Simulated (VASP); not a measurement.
# H2 in VASP: relaxation of the atoms with PBE

Aim: the relaxation of the atoms of H2 with PBE.

Program: VASP 6.6.1. These are calculated values, not measurements. Logs are shortened: lines on timing, memory, paths and dates and some standing lists are left out, and cuts for length are marked.

**1. The cell of the first run**

The cell holds a molecule in a box, 2 atoms: a = 9.000 Å, b = 9.500 Å, c = 10.000 Å, α = 90.00°, β = 90.00°, γ = 90.00°.

**2. Relaxation of the atoms, PBE**

File INCAR:

```
SYSTEM = H
ALGO     = Normal         ! electronic algorithm
EDIFF    = 1E-7           ! SCF threshold, eV
EDIFFG   = -0.03          ! ionic threshold
ENCUT    = 450            ! plane-wave cutoff, eV
GGA      = PE             ! functional
GGA_COMPAT= .FALSE.      
IBRION   = 2              ! ionic algorithm
ISIF     = 2              ! what is computed and relaxed
ISMEAR   = 0              ! smearing method
LASPH    = .TRUE.         ! aspherical terms in the spheres
LCHARG   = .FALSE.        ! write CHGCAR
LREAL    = .FALSE.        ! projectors in reciprocal space
LWAVE    = .FALSE.        ! write WAVECAR
NELM     = 120            ! most SCF steps
NELMDL   = -8           
NELMIN   = 4            
NSW      = 60             ! ionic steps
PREC     = Accurate       ! precision mode
SIGMA    = 0.05           ! smearing width, eV
```

File KPOINTS:

```
k-points
0
G
  1 1 1
  0 0 0
```

File POSCAR:

```
H
1.0
    9.0000000000      0.0000000000      0.0000000000
    0.0000000000      9.5000000000      0.0000000000
    0.0000000000      0.0000000000     10.0000000000
H
2
Direct
    0.5000000000      0.5000000000      0.4625000000
    0.5000000000      0.5000000000      0.5375000000
```

Potentials or basis: VASP PAW PBE potentials, release 64 (H).

On the command line:

```console
$ cat potpaw_PBE.64/H/POTCAR > POTCAR
$ mpirun -np 1 vasp_gam > vasp.out
```

OUTCAR:

```text
SYSTEM = H
   EDIFF = 1E-7
   EDIFFG = -0.03
   ENCUT = 450
   GGA = PE
   IBRION = 2
   ISIF = 2
   ISMEAR = 0
   LASPH = .TRUE.
   LREAL = .FALSE.
   NELM = 120
   NELMDL = -8
   NELMIN = 4
   NSW = 60
   PREC = Accurate

 ion  position               nearest neighbor table
   1  0.500  0.500  0.462-   2 0.75
   2  0.500  0.500  0.538-   1 0.75

  LATTYP: Found a simple orthorhombic cell.
 ALAT       =     9.0000000000
 B/A-ratio  =     1.0555555556
 C/A-ratio  =     1.1111111111

  Lattice vectors:

 A1 = (   9.0000000000,   0.0000000000,   0.0000000000)
 A2 = (   0.0000000000,   9.5000000000,   0.0000000000)
 A3 = (   0.0000000000,   0.0000000000,  10.0000000000)

Analysis of symmetry for initial positions (statically):
=====================================================================
 Subroutine PRICEL returns:
 Original cell was already a primitive cell.

 Routine SETGRP: Setting up the symmetry group for a
 simple orthorhombic supercell.

 Subroutine GETGRP returns: Found  8 space group operations
 (whereof  8 operations were pure point group operations)
 out of a pool of  8 trial point group operations.

The static configuration has the point symmetry D_2h.

Analysis of symmetry for dynamics (positions and initial velocities):
=====================================================================
 Subroutine PRICEL returns:
 Original cell was already a primitive cell.

 Routine SETGRP: Setting up the symmetry group for a
 simple orthorhombic supercell.

 Subroutine GETGRP returns: Found  8 space group operations
 (whereof  8 operations were pure point group operations)
 out of a pool of  8 trial point group operations.

The dynamic configuration has the point symmetry D_2h.

 Subroutine INISYM returns: Found  8 space group operations
 (whereof  8 operations are pure point group operations),
 and found     1 'primitive' translations

----------------------------------------------------------------------------------------

                                     Primitive cell

  volume of cell :     855.0000

  direct lattice vectors                    reciprocal lattice vectors
     9.000000000  0.000000000  0.000000000     0.111111111  0.000000000  0.000000000
     0.000000000  9.500000000  0.000000000     0.000000000  0.105263158  0.000000000
     0.000000000  0.000000000 10.000000000     0.000000000  0.000000000  0.100000000

  length of vectors
     9.000000000  9.500000000 10.000000000     0.111111111  0.105263158  0.100000000

  position of ions in fractional coordinates (direct lattice)
     0.500000000  0.500000000  0.462500000
     0.500000000  0.500000000  0.537500000

  ion indices of the primitive-cell ions
   primitive index   ion index
                 1           1
                 2           2

----------------------------------------------------------------------------------------

 KPOINTS: k-points

Automatic generation of k-mesh.
 Grid dimensions read from file:
 generate k-points for:    1    1    1

 Generating k-lattice:

  Cartesian coordinates                     Fractional coordinates (reciprocal lattice)
     0.111111111  0.000000000  0.000000000     1.000000000  0.000000000  0.000000000
     0.000000000  0.105263158  0.000000000     0.000000000  1.000000000  0.000000000
     0.000000000  0.000000000  0.100000000     0.000000000  0.000000000  1.000000000

  Length of vectors
     0.111111111  0.105263158  0.100000000

  Shift w.r.t. Gamma in fractional coordinates (k-lattice)
     0.000000000  0.000000000  0.000000000

 Subroutine IBZKPT returns following result:
 ===========================================

 Found      1 irreducible k-points:

 Following reciprocal coordinates:
            Coordinates               Weight
  0.000000  0.000000  0.000000      1.000000
   k-points           NKPTS =      1   k-points in BZ     NKDIM =      1   number of bands    NBANDS=      5
   number of dos      NEDOS =    301   number of ions     NIONS =      2
   total plane-waves  NPLWV = 313600
   dimension x,y,z NGX =    64 NGY =   70 NGZ =   70
   dimension x,y,z NGXF=   128 NGYF=  140 NGZF=  140
   ions per type =               2
   NGX,Y,Z   is equivalent  to a cutoff of  11.82, 12.25, 11.64 a.u.
   NGXF,Y,Z  is equivalent  to a cutoff of  23.64, 24.50, 23.27 a.u.
 SYSTEM =  H
   PREC   = accura    normal or accurate (medium, high low for compatibility)
   ISTART =      0    job   : 0-new  1-cont  2-samecut
   ICHARG =      2    charge: 1-file 2-atom 10-const
   ISPIN  =      1    spin polarized calculation?
   LNONCOLLINEAR =      F non collinear calculations
   LSORBIT =      F    spin-orbit coupling
   LASPH  =      T    aspherical Exc in radial PAW
   ENCUT  =  450.0 eV  33.07 Ry    5.75 a.u.  15.57 16.43 17.30*2*pi/ulx,y,z
   NELM   =    120;   NELMIN=  4; NELMDL= -8     # of ELM steps
   EDIFF  = 0.1E-06   stopping-criterion for ELM
   LREAL  =      F    real-space projection
   EDIFFG = -.3E-01   stopping-criterion for IOM
   NSW    =     60    number of steps for IOM
   IBRION =      2    ionic relax: 0-MD 1-quasi-New 2-CG
   NFREE  =      1    steps in history (QN), initial steepest desc. (CG)
   ISIF   =      2    stress and relaxation
   ISYM   =      2    0-nonsym 1-usesym 2-fastsym
   POTIM  = 0.5000    time-step for ionic-motion
   TEBEG  =    0.0;   TEEND  =   0.0 temperature during run
   PSTRESS=    0.0 pullay stress
   NELECT =       2.0000    total number of electrons
   NUPDOWN=      -1.0000    fix difference up-down
   EMIN   =  10.00;   EMAX   =-10.00  energy-range for DOS
   EFERMI =   0.00;   METHOD = LEGACY
   ISMEAR =     0;   SIGMA  =   0.05  broadening in eV -4-tet -1-fermi 0-gaus
   EFERMI_NEDOS =   21; number of points for ismear=-14 and -15
   IALGO  =     38    algorithm
   IMIX   =      4    mixing-type and parameters
     AMIX     =   0.40;   BMIX     =  1.00
     AMIX_MAG =   1.60;   BMIX_MAG =  1.00
  volume/ion in A,a.u.               =     427.50      2884.91
  Fermi-wavevector in a.u.,A,eV,Ry     =   0.217318  0.410672  0.642565  0.047227
  Thomas-Fermi vector in A             =   0.994036
   LORBIT       =      0    0 simple, 1 ext, 2 COOP (PROOUT), +10 PAW based schemes
   GGA     = PE    functional components
   LHFCALC =     F    Hartree Fock is set to
   AEXX    =    0.0000 exact exchange contribution
   IVDW    =     0    specifies the selected vdW correction
   LEPSILON=     F    determine dielectric tensor
   LRPA    =     F    only Hartree local field effects (RPA)
 conjugate gradient relaxation of ions
 non-spin polarized calculation
 Gauss-broadening in eV      SIGMA  =   0.05
  energy-cutoff  :      450.00
  volume of cell :      855.00
 maximum number of plane-waves:      9303
 NGX is ok and might be reduce to    64

 number of electron       1.9999999 magnetization

 Free energy of the ion-electron system (eV)
  ---------------------------------------------------
  ext. energy  EPLUGINS =         0.00000000
  ---------------------------------------------------
  free energy    TOTEN  =        -6.76804789 eV

  energy without entropy =       -6.76804789  energy(sigma->0) =       -6.76804789

 E-fermi : -10.0300     XC(G=0):  -0.4349

 val. band max:      -10.2980467586   @ k =   0.0000   0.0000   0.0000
 cond. band min:      -0.1827926490   @ k =   0.0000   0.0000   0.0000
 fundamental gap:     10.1152541096
 Fermi energy:       -10.0299512001

 k-point     1 :       0.0000    0.0000    0.0000
  band No.  band energies     occupation
      1     -10.2980      2.00000
      2      -0.1828      0.00000
      3       0.3686      0.00000
      4       1.0352      0.00000
      5       1.1636      0.00000

------------------------ aborting loop because EDIFF is reached ----------------------------------------

  FORCE on cell =-STRESS in cart. coord.  units (eV):
  Direction    XX          YY          ZZ          XY          YZ          ZX
  --------------------------------------------------------------------------------------
  -------------------------------------------------------------------------------------
  Total       -0.0662878     -0.0662044     -0.0805486      0.0000000      0.0000000      0.0000000
  in kB       -0.1242161     -0.1240599     -0.1509394      0.0000000      0.0000000      0.0000000
  external PRESSURE =      -0.1330718 kB  Pullay stress =       0.0000000 kB

 VOLUME and BASIS-vectors are now :
 -----------------------------------------------------------------------------
  energy-cutoff  :      450.00
  volume of cell :      855.00
      direct lattice vectors                 reciprocal lattice vectors
     9.000000000  0.000000000  0.000000000     0.111111111  0.000000000  0.000000000
     0.000000000  9.500000000  0.000000000     0.000000000  0.105263158  0.000000000
     0.000000000  0.000000000 10.000000000     0.000000000  0.000000000  0.100000000

 POSITION                                       TOTAL-FORCE (eV/Angst)
 -----------------------------------------------------------------------------------
      4.50000      4.75000      4.62500         0.000000      0.000000     -0.009094
      4.50000      4.75000      5.37500         0.000000      0.000000      0.009094
 -----------------------------------------------------------------------------------
    total drift:                                0.000000     -0.000000      0.000000

  FREE ENERGIE OF THE ION-ELECTRON SYSTEM (eV)
  ---------------------------------------------------
  free  energy   TOTEN  =        -6.7680478854 eV

  energy  without entropy=       -6.7680478854  energy(sigma->0) =       -6.76804789

 reached required accuracy - stopping structural energy minimisation
```

Run time: 42 s. Hardware: 1 thread of Intel Xeon (Emerald Rapids), shared host; peak memory 0.57 GiB.

What came out:

- Free energy: -6.7680 eV
- Largest force after relaxing: 0.009 eV/Å
- Gap between the frontier levels: 10.12 eV

Forces in eV/Å, atoms in the order of the input:
```
H    0.000  0.000 -0.009
H    0.000  0.000  0.009
```

Final structure:
```yaml
crystal:
  lattice:
    - [9.00000, 0.00000, 0.00000]
    - [0.00000, 9.50000, 0.00000]
    - [0.00000, 0.00000, 10.00000]
  atoms:
    - { symbol: H, position: [0.50000, 0.50000, 0.46250] }
    - { symbol: H, position: [0.50000, 0.50000, 0.53750] }
```

Caveat: the relaxation stopped at its first step, so nothing moved.
